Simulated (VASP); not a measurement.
# WS2 in VASP: a series of runs, part 2 of 2

VASP 6.6.1.

**4. Single point, r2SCAN**

POSCAR

```
WS2
1.0
    3.1814342078      0.0000000000      0.0000000000
   -1.5907171039      2.7552028444      0.0000000000
    0.0000000000      0.0000000000     23.6881576369
W S
2 4
Direct
    0.6666666667      0.3333333333      0.3620563248
    0.3333333333      0.6666666667      0.6379436752
    0.6666666667      0.3333333333      0.7037562556
    0.3333333333      0.6666666667      0.4278946600
    0.6666666667      0.3333333333      0.5721053400
    0.3333333333      0.6666666667      0.2962437444
```

INCAR.step1

```
SYSTEM = WS2
PREC     = Accurate       ! precision mode
ENCUT    = 520            ! plane-wave cutoff, eV
ISMEAR   = -1             ! smearing method
SIGMA    = 0.05           ! smearing width, eV
LREAL    = .False.        ! projectors in reciprocal space
LASPH    = .True.         ! aspherical terms in the spheres
NELM     = 80             ! most SCF steps
NBANDS   = 35             ! bands
GGA      = PE             ! functional
ALGO     = Normal         ! electronic algorithm
EDIFF    = 1E-4           ! SCF threshold, eV
LWAVE    = .True.         ! write WAVECAR
LCHARG   = .False.        ! write CHGCAR
```

INCAR.step2

```
SYSTEM = WS2
PREC     = Accurate       ! precision mode
ENCUT    = 520            ! plane-wave cutoff, eV
EDIFF    = 1E-7           ! SCF threshold, eV
ISMEAR   = -1             ! smearing method
SIGMA    = 0.05           ! smearing width, eV
LREAL    = .False.        ! projectors in reciprocal space
LASPH    = .True.         ! aspherical terms in the spheres
NELM     = 80             ! most SCF steps
ALGO     = Normal         ! electronic algorithm
ISIF     = 2              ! what is computed and relaxed
LWAVE    = .False.        ! write WAVECAR
LCHARG   = .False.        ! write CHGCAR
METAGGA  = R2SCAN         ! meta-GGA
LMIXTAU  = .True.       
NBANDS   = 35             ! bands
ISTART   = 1
```

KPOINTS

```
regular mesh
0
Gamma
  10 10 2
  0 0 0
```

On the command line:

```
$ cat potpaw_PBE.64/W_sv/POTCAR potpaw_PBE.64/S/POTCAR > POTCAR
$ cp INCAR.step1 INCAR
$ mpirun -np 1 vasp_std > vasp.out
$ cp INCAR.step2 INCAR
$ mpirun -np 1 vasp_std > vasp.out
```

Run time: 14 min. Hardware: 1 thread of Intel Xeon Platinum 8559C (Emerald Rapids), shared host; peak memory 0.44 GiB.

It converged, with:

| Quantity | Value |
| --- | --- |
| Free energy | -140.1227 eV |
| Largest force | 0.022 eV/Å |
| Band gap on the k mesh | 1.80 eV (least direct gap 2.26 eV) |

Forces on the atoms (eV/Å):
```
W    0.000  0.000 -0.001
W    0.000  0.000  0.001
S    0.000  0.000  0.021
S    0.000  0.000  0.022
S    0.000  0.000 -0.022
S    0.000  0.000 -0.021
```

Levels at points of the mesh, in eV from the valence-band top:
| k point | band 22 | band 23 | band 24 | band 25 | band 26 | band 27 | band 28 | band 29 | band 30 | band 31 |
| --- | --- | --- | --- | --- | --- | --- | --- | --- | --- | --- |
| (0.00, 0.00, 0.00) | -2.10 | -2.09 | -2.09 | -0.48 | 0.00 | 2.76 | 2.76 | 2.76 | 2.76 | 2.90 |
| (0.50, 0.00, 0.00) | -2.56 | -1.77 | -1.72 | -1.32 | -1.28 | 2.69 | 2.70 | 3.12 | 3.20 | 3.95 |
| (0.00, 0.00, 0.50) | -2.10 | -2.09 | -2.09 | -0.48 | 0.00 | 2.76 | 2.76 | 2.76 | 2.76 | 2.90 |
| (0.50, 0.00, 0.50) | -2.56 | -1.77 | -1.72 | -1.32 | -1.28 | 2.69 | 2.70 | 3.12 | 3.20 | 3.95 |

Caveat: there is no dipole correction, which matters where the two faces differ; the PAW data sets were made with another functional, which shifts forces and pressure a little; spin-orbit coupling is left out, which moves the levels of the heavy elements.

**5. Single point, PBEsol**

INCAR

```
  PREC = Accurate
  ENCUT = 500
  EDIFF = 1E-6
  ISMEAR = 0
  SIGMA = 0.01
  LREAL = False
  LASPH = True
  NELM = 120
  ALGO = Normal
  ISIF = 2
  LWAVE = False
  LCHARG = False
  GGA = PS
  NBANDS = 35
  GGA_COMPAT = False
```

KPOINTS

```
Automatic mesh
0
Gamma
  6 6 1
```

POSCAR

```
WS2
1.0
    3.1832085602      0.0000000000      0.0000000000
   -1.5916042801      2.7567394786      0.0000000000
    0.0000000000      0.0000000000     23.6687632500
W S
2 4
Direct
    0.6666666667      0.3333333333      0.3626824600
    0.3333333333      0.6666666667      0.6373175400
    0.6666666667      0.3333333333      0.7031838900
    0.3333333333      0.6666666667      0.4285581700
    0.6666666667      0.3333333333      0.5714418300
    0.3333333333      0.6666666667      0.2968161100
```

On the command line:

```
$ cat potpaw_PBE.64/W_sv/POTCAR potpaw_PBE.64/S/POTCAR > POTCAR
$ mpirun -np 1 vasp_std > vasp.out
```

Wall time 65 s (1 thread of Intel Xeon (Emerald Rapids), shared host); peak memory 0.31 GiB.

It converged, with:

| Property | Result |
| --- | --- |
| Free energy | -50.4908 eV |
| Largest force | 0.089 eV/Å |
| Band gap on the k mesh | 1.46 eV (least direct gap 1.76 eV) |

Forces on the atoms (eV/Å):
```
W    0.000  0.000 -0.007
W    0.000  0.000  0.007
S    0.000  0.000 -0.089
S    0.000  0.000 -0.063
S    0.000  0.000  0.063
S    0.000  0.000  0.089
```

Levels at points of the mesh, in eV from the valence-band top:
| k point | band 22 | band 23 | band 24 | band 25 | band 26 | band 27 | band 28 | band 29 | band 30 | band 31 |
| --- | --- | --- | --- | --- | --- | --- | --- | --- | --- | --- |
| (0.00, 0.00, 0.00) | -1.97 | -1.96 | -1.96 | -0.49 | 0.00 | 2.58 | 2.58 | 2.58 | 2.58 | 2.76 |
| (0.50, 0.00, 0.00) | -2.39 | -1.62 | -1.57 | -1.28 | -1.23 | 2.52 | 2.53 | 2.94 | 3.03 | 3.58 |

Caveat: there is no dipole correction, which matters where the two faces differ; the PAW data sets were made with another functional, which shifts forces and pressure a little; spin-orbit coupling is left out, which moves the levels of the heavy elements.

**6. Single point, PBEsol**

INCAR

```
SYSTEM = WS2
  ALGO = Normal
  EDIFF = 1E-6
  ENCUT = 500
  GGA = PS
  GGA_COMPAT = .FALSE.
  ISIF = 2
  ISMEAR = 0
  LASPH = .TRUE.
  LCHARG = .TRUE.
  LELF = .TRUE.
  LREAL = .FALSE.
  LVHAR = .TRUE.
  LWAVE = .FALSE.
  NBANDS = 35
  NELM = 120
  PREC = Accurate
  SIGMA = 0.01
```

KPOINTS

```
k-points
0
G
  6 6 1
  0 0 0
```

POSCAR is that of step 5.

Potentials or basis: VASP PAW PBE potentials, release 64 (W_sv, S).

On the command line:

```
$ cat potpaw_PBE.64/W_sv/POTCAR potpaw_PBE.64/S/POTCAR > POTCAR
$ mpirun -np 1 vasp_std > vasp.out
```

Run time: 72 s. Hardware: 1 thread of Intel Xeon (Emerald Rapids), shared host; peak memory 0.32 GiB.

Results (log left out):

```yaml
Free_energy: -50.4908 eV
Largest_force: 0.089 eV/Å
Band_gap_on_the_k_mesh: 1.46 eV (least direct gap 1.76 eV)
```

Forces on the atoms (eV/Å):
```
W    0.000  0.000 -0.007
W    0.000  0.000  0.007
S    0.000  0.000 -0.089
S    0.000  0.000 -0.063
S    0.000  0.000  0.063
S    0.000  0.000  0.089
```

Levels at points of the mesh, in eV from the valence-band top:
| k point | band 23 | band 24 | band 25 | band 26 | band 27 | band 28 | band 29 | band 30 |
| --- | --- | --- | --- | --- | --- | --- | --- | --- |
| (0.00, 0.00, 0.00) | -1.96 | -1.96 | -0.49 | 0.00 | 2.58 | 2.58 | 2.58 | 2.58 |
| (0.50, 0.00, 0.00) | -1.62 | -1.57 | -1.28 | -1.23 | 2.52 | 2.53 | 2.94 | 3.03 |

Caveat: there is no dipole correction, which matters where the two faces differ; the PAW data sets were made with another functional, which shifts forces and pressure a little; spin-orbit coupling is left out, which moves the levels of the heavy elements.

**7. Summary**

| level | cell | k mesh | cutoff (eV) | smearing | gap on the mesh (eV) | largest force (eV/Å) |
| --- | --- | --- | --- | --- | --- | --- |
| PBE | a = 3.183, b = 3.183, c = 23.669 Å, angles 90.0, 90.0, 120.0°, 6 atoms, atomic positions A | 10 × 10 × 2 | 520 | fermi-dirac 0.05 eV | 1.54 | 1.14 |
| PBEsol | a = 3.146, b = 3.146, c = 23.567 Å, angles 90.0, 90.0, 120.0°, 6 atoms, atomic positions B | 10 × 10 × 2 | 520 | fermi-dirac 0.05 eV | 1.63 | 0.02 |
| r2SCAN | a = 3.181, b = 3.181, c = 23.688 Å, angles 90.0, 90.0, 120.0°, 6 atoms, atomic positions C | 10 × 10 × 2 | 520 | fermi-dirac 0.05 eV | 1.80 | 0.02 |
| PBEsol | a = 3.183, b = 3.183, c = 23.669 Å, angles 90.0, 90.0, 120.0°, 6 atoms, atomic positions D | 6 × 6 × 1 | 500 | gaussian 0.01 eV | 1.46 | 0.09 |

Alike in all rows: task single point; potentials or basis VASP PAW PBE potentials, release 64 (W_sv, S); no spin polarisation.

Caveats: there is no dipole correction, which matters where the two faces differ; spin-orbit coupling is left out, which moves the levels of the heavy elements; the PAW data sets were made with another functional, which shifts forces and pressure a little (at least some runs).

Total energies depend on the potentials used, so only differences within one code and one set of settings carry meaning.
